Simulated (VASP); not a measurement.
# CaCdF4 (R-3m) in VASP: further runs, part 2 of 2

VASP 6.6.1. Earlier steps stand in the parts before.

### Step 4. Single point, PBE

This run uses another cell than the first one, of 13.84 Å³/atom.

INCAR reads:

```
ALGO = Normal ; EDIFF = 1E-6
ENCUT = 520 ; GGA = PE
ISIF = 2 ; ISMEAR = -1
LASPH = True ; LCHARG = True
LELF = True ; LREAL = False
LVHAR = True ; LWAVE = False
NBANDS = 34 ; NELM = 60
PREC = Accurate ; SIGMA = 0.02
```

KPOINTS reads:

```
k-points
0
Gamma
  8 8 8
```

POSCAR reads:

```
CaCdF4
1.0
    1.9408105342      1.1205274826      6.3649336387
   -1.9408105342      1.1205274826      6.3649336387
    0.0000000000     -2.2410549704      6.3649336377
Ca F Cd
1 4 1
Direct
    0.0000000000      0.0000000000      0.0000000000
    0.1250206648      0.1250206648      0.1250206648
    0.3751610332      0.3751610332      0.3751610332
    0.6248389668      0.6248389668      0.6248389668
    0.8749793352      0.8749793352      0.8749793352
    0.5000000000      0.5000000000      0.5000000000
```

Potentials or basis: VASP PAW PBE potentials, release 64 (Ca_sv, F, Cd).

The run is started by

```bash
$ cat potpaw_PBE.64/Ca_sv/POTCAR potpaw_PBE.64/F/POTCAR potpaw_PBE.64/Cd/POTCAR > POTCAR
$ mpirun -np 1 vasp_std > vasp.out
```

OUTCAR:

```text
EDIFF = 1E-6
   ENCUT = 520
   GGA = PE
   ISIF = 2
   ISMEAR = -1
   LASPH = True
   LREAL = False
   NELM = 60
   PREC = Accurate

 ion  position               nearest neighbor table
   1  0.000  0.000  0.000-   4 2.38   3 2.38   4 2.38   4 2.38   3 2.38   3 2.38   5 2.39   2 2.39

   2  0.125  0.125  0.125-   6 2.38   6 2.38   6 2.38   1 2.39
   3  0.375  0.375  0.375-   1 2.38   1 2.38   1 2.38   6 2.38
   4  0.625  0.625  0.625-   1 2.38   1 2.38   1 2.38   6 2.38
   5  0.875  0.875  0.875-   6 2.38   6 2.38   6 2.38   1 2.39
   6  0.500  0.500  0.500-   2 2.38   5 2.38   2 2.38   2 2.38   5 2.38   5 2.38   4 2.38   3 2.38
[... 1094 lines left out ...]
  -------------------------------------------------------------------------------------
  Total        0.1807807      0.1807807      0.1793191      0.0000000      0.0000000      0.0000000
  in kB        3.4874817      3.4874817      3.4592842      0.0000000      0.0000000      0.0000000
  external PRESSURE =       3.4780825 kB  Pullay stress =       0.0000000 kB

 VOLUME and BASIS-vectors are now :
 -----------------------------------------------------------------------------
  energy-cutoff  :      520.00
  volume of cell :       83.05
      direct lattice vectors                 reciprocal lattice vectors
     1.940810534  1.120527483  6.364933639     0.257624323  0.148739472  0.052370276
    -1.940810534  1.120527483  6.364933639    -0.257624323  0.148739472  0.052370276
     0.000000000 -2.241054970  6.364933638     0.000000000 -0.297478945  0.052370276

 POSITION                                       TOTAL-FORCE (eV/Angst)
 -----------------------------------------------------------------------------------
      0.00000      0.00000      0.00000         0.000000      0.000000      0.000000
      0.00000     -0.00000      2.38724         0.000000      0.000000     -0.009583
      0.00000     -0.00000      7.16363         0.000000      0.000000     -0.008447
      0.00000     -0.00000     11.93118         0.000000     -0.000000      0.008447
      0.00000     -0.00000     16.70756         0.000000     -0.000000      0.009583
      0.00000     -0.00000      9.54740         0.000000      0.000000      0.000000
 -----------------------------------------------------------------------------------
    total drift:                               -0.000000     -0.000000      0.000000

  FREE ENERGIE OF THE ION-ELECTRON SYSTEM (eV)
  ---------------------------------------------------
  free  energy   TOTEN  =       -28.2433446165 eV

  energy  without entropy=      -28.2433446165  energy(sigma->0) =      -28.24334462
```

stdout:

```text
POSCAR found type information on POSCAR CaF Cd
 POSCAR found :  3 types and       6 ions
 scaLAPACK will be used
 LDA part: xc-table for (Slater+PW92), standard interpolation
 POSCAR, INCAR and KPOINTS ok, starting setup
 FFT: planning ... GRIDC
 FFT: planning ... GRID_SOFT
 FFT: planning ... GRID
 WAVECAR not read
 entering main loop
```

Wall time 3.9 min (1 thread of Intel Xeon 6975P-C (Granite Rapids), shared host); peak memory 0.45 GiB.

What came out:

```yaml
Free_energy: -28.2433 eV
Pressure: 0.3 GPa
Largest_force: 0.010 eV/Å
Band_gap_on_the_k_mesh: 4.25 eV (least direct gap 4.60 eV)
```

Forces on the atoms (eV/Å):
```
Ca   0.000  0.000  0.000
F    0.000  0.000 -0.010
F    0.000  0.000 -0.008
F    0.000  0.000  0.008
F    0.000  0.000  0.010
Cd   0.000  0.000  0.000
```

Levels at points of the mesh, in eV from the valence-band top:
```
           k point  band 23  band 24  band 25  band 26  band 27  band 28
(0.00, 0.00, 0.00)    -0.48    -0.34    -0.34     4.25     9.09     9.09
(0.50, 0.00, 0.00)    -0.44    -0.13    -0.04     7.20     8.25     9.33
(0.50, 0.50, 0.00)    -0.17    -0.11     0.00     7.10     8.51     9.46
(0.50, 0.50, 0.50)    -0.69    -0.27    -0.27     4.95     7.70     9.08
```

A k mesh can miss the band edges.

### Step 5. Single point, r2SCAN

This run uses another cell than the first one, of 13.23 Å³/atom.

POSCAR reads:

```
CaCdF4
1.0
    1.9120006835      1.1038941075      6.2664292644
   -1.9120006835      1.1038941075      6.2664292644
    0.0000000000     -2.2077882204      6.2664292635
Ca F Cd
1 4 1
Direct
    0.0000000000      0.0000000000      0.0000000000
    0.1253584663      0.1253584663      0.1253584663
    0.3755219601      0.3755219601      0.3755219601
    0.6244780399      0.6244780399      0.6244780399
    0.8746415337      0.8746415337      0.8746415337
    0.5000000000      0.5000000000      0.5000000000
```

INCAR.step1 reads:

```
SYSTEM = CaCdF4
PREC     = Accurate       ! precision mode
ENCUT    = 520            ! plane-wave cutoff, eV
ISMEAR   = -1             ! smearing method
SIGMA    = 0.02           ! smearing width, eV
LREAL    = .FALSE.        ! projectors in reciprocal space
LASPH    = .TRUE.         ! aspherical terms in the spheres
NELM     = 80             ! most SCF steps
NBANDS   = 34             ! bands
GGA      = PE             ! functional
ALGO     = Normal         ! electronic algorithm
EDIFF    = 1E-4           ! SCF threshold, eV
LWAVE    = .TRUE.         ! write WAVECAR
LCHARG   = .FALSE.        ! write CHGCAR
```

INCAR.step2 reads:

```
SYSTEM = CaCdF4
PREC     = Accurate       ! precision mode
ENCUT    = 520            ! plane-wave cutoff, eV
EDIFF    = 1E-6           ! SCF threshold, eV
ISMEAR   = -1             ! smearing method
SIGMA    = 0.02           ! smearing width, eV
LREAL    = .FALSE.        ! projectors in reciprocal space
LASPH    = .TRUE.         ! aspherical terms in the spheres
NELM     = 80             ! most SCF steps
ALGO     = Normal         ! electronic algorithm
ISIF     = 2              ! what is computed and relaxed
LWAVE    = .FALSE.        ! write WAVECAR
LCHARG   = .TRUE.         ! write CHGCAR
METAGGA  = R2SCAN         ! meta-GGA
LMIXTAU  = .TRUE.       
LELF     = .TRUE.         ! ELF
LVHAR    = .TRUE.       
NBANDS   = 34             ! bands
ISTART   = 1
```

KPOINTS reads:

```
regular mesh
0
G
  8 8 8
  0 0 0
```

The run is started by

```bash
$ cat potpaw_PBE.64/Ca_sv/POTCAR potpaw_PBE.64/F/POTCAR potpaw_PBE.64/Cd/POTCAR > POTCAR
$ cp INCAR.step1 INCAR
$ mpirun -np 1 vasp_std > vasp.out
$ cp INCAR.step2 INCAR
$ mpirun -np 1 vasp_std > vasp.out
```

It took 13 min on 1 thread of Intel Xeon 6975P-C (Granite Rapids), shared host; peak memory 0.49 GiB.

It converged, with:

```yaml
Free_energy: -59.6594 eV
Pressure: 0.8 GPa
Largest_force: 0.014 eV/Å
Band_gap_on_the_k_mesh: 5.14 eV (least direct gap 5.45 eV)
```

Forces on the atoms (eV/Å):
```
Ca   0.000  0.000  0.000
F    0.000  0.000 -0.014
F    0.000  0.000 -0.011
F    0.000  0.000  0.011
F    0.000  0.000  0.014
Cd   0.000  0.000  0.000
```

Levels at points of the mesh, in eV from the valence-band top:
```csv
k point,band 23,band 24,band 25,band 26,band 27,band 28
"(0.00, 0.00, 0.00)",-0.62,-0.31,-0.31,5.14,9.96,9.96
"(0.50, 0.00, 0.00)",-0.52,-0.18,-0.03,8.42,8.90,10.37
"(0.50, 0.50, 0.00)",-0.28,-0.15,0.00,8.25,9.26,10.23
"(0.50, 0.50, 0.50)",-0.77,-0.26,-0.26,5.90,8.46,9.94
```

Caveat: the PAW data sets were made with another functional, which shifts forces and pressure a little.

### Step 6. Overview

```csv
level,cell,gap on the mesh (eV),pressure (GPa),largest force (eV/Å)
PBEsol,"a = 6.635 Å, angles 33.4°, 6 atoms, atomic positions A",4.33,0.5,0.02
PBE,"a = 6.644 Å, angles 33.5°, 6 atoms, atomic positions B",4.46,4.9,0.09
PBE,"a = 6.748 Å, angles 33.4°, 6 atoms, atomic positions C",4.25,0.3,0.01
r2SCAN,"a = 6.644 Å, angles 33.5°, 6 atoms, atomic positions B",5.14,0.8,0.01
```

Alike in all rows: task single point; potentials or basis VASP PAW PBE potentials, release 64 (Ca_sv, F, Cd); no spin polarisation; k mesh 8 × 8 × 8; cutoff (eV) 520; smearing fermi-dirac 0.02 eV.

Caveats: the PAW data sets were made with another functional, which shifts forces and pressure a little (at least some runs); the cell stands under pressure (at least some runs).

Absolute energies hang on the potentials; compare differences alone.
